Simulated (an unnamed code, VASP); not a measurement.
## One calculation of Tl3Cu, two programs

Contents of INCAR:

```
  ALGO = Fast
  EDIFF = 1E-7
  ENCUT = 520
  GGA = PE
  ISIF = 2
  ISMEAR = 0
  LASPH = True
  LCHARG = True
  LELF = True
  LREAL = False
  LVHAR = True
  LWAVE = False
  NBANDS = 33
  NELM = 100
  PREC = Accurate
  SIGMA = 0.1
```

File KPOINTS:

```
k-points
0
Gamma
  4 4 4
```

The input POSCAR:

```
Tl3Cu
1.0
    4.6069909821      0.0000000000      0.0000000000
    0.0000000000      4.6069909821      0.0000000000
    0.0000000000      0.0000000000      4.6069909821
Tl Cu
3 1
Direct
    0.0000000000      0.5000000000      0.5000000000
    0.5000000000      0.0000000000      0.5000000000
    0.5000000000      0.5000000000      0.0000000000
    0.0000000000      0.0000000000      0.0000000000
```

Input for the unnamed code:

```yaml
crystal:
  lattice:
    - [4.6069909821, 0.0, 0.0]
    - [0.0, 4.6069909821, 0.0]
    - [0.0, 0.0, 4.6069909821]
  atoms:
    - { symbol: Tl, position: [0.0, 0.5, 0.5] }
    - { symbol: Tl, position: [0.5, 0.0, 0.5] }
    - { symbol: Tl, position: [0.5, 0.5, 0.0] }
    - { symbol: Cu, position: [0.0, 0.0, 0.0] }
basis:
  ecutwfc: 420
kpoints:
  mp_grid: { grid: [4, 4, 4] }
hamiltonian:
  xc: pbe
scf:
  occupations: { method: gaussian, width: 0.1 }
  lower_state_search: "off"
output:
  forces: true
  stress: true
  eigenvalues: true
```

Alike in both runs: task single point; functional PBE; k mesh 4 × 4 × 4; occupations gaussian, width 0.1 eV; no spin polarisation.

```csv
,VASP,unnamed code
version,VASP 6.6.1,unnamed code
potentials or method,"VASP PAW PBE potentials, release 64 (Tl_d, Cu)","scalar-relativistic, plane waves, PAW"
plane-wave cutoff (eV),520,420
valence electrons in the cell,50,58
```

|  | VASP | unnamed code | unnamed code less VASP |
| --- | --- | --- | --- |
| gap on the k mesh at the Fermi level (eV) | none | none | - |
| pressure (GPa) | 2.6 | 2.7 | +0.08 |

A gap of «none» marks a metal or a gap that the smearing closes. The functional is the same, so the differences come from potentials, cutoffs and numerics. VASP's potentials hold 50 valence electrons a cell and the unnamed code's 58, so a difference there can come from the potentials and not from the codes.

Spin-orbit coupling is off throughout.

How long it took:

|  | unnamed code | VASP |
| --- | --- | --- |
| wall time | 2.3 s | not given |
| run on | 1 thread | 1 core |
| processor | Arm Neoverse V1 | Intel Xeon Platinum 8488C (Sapphire Rapids) |
| launch command | `dft run input.yaml --threads 1 --pin off --max-ram 2560MiB --backend cpu --events-out ev --progress --plain --runs-dir out` | `mpirun -np 1 vasp_std > vasp.out` |

Each time is that of a single run on a host shared with other jobs, which can slow it. A run may also have computed things that aren't shown. The unnamed code was a development build.
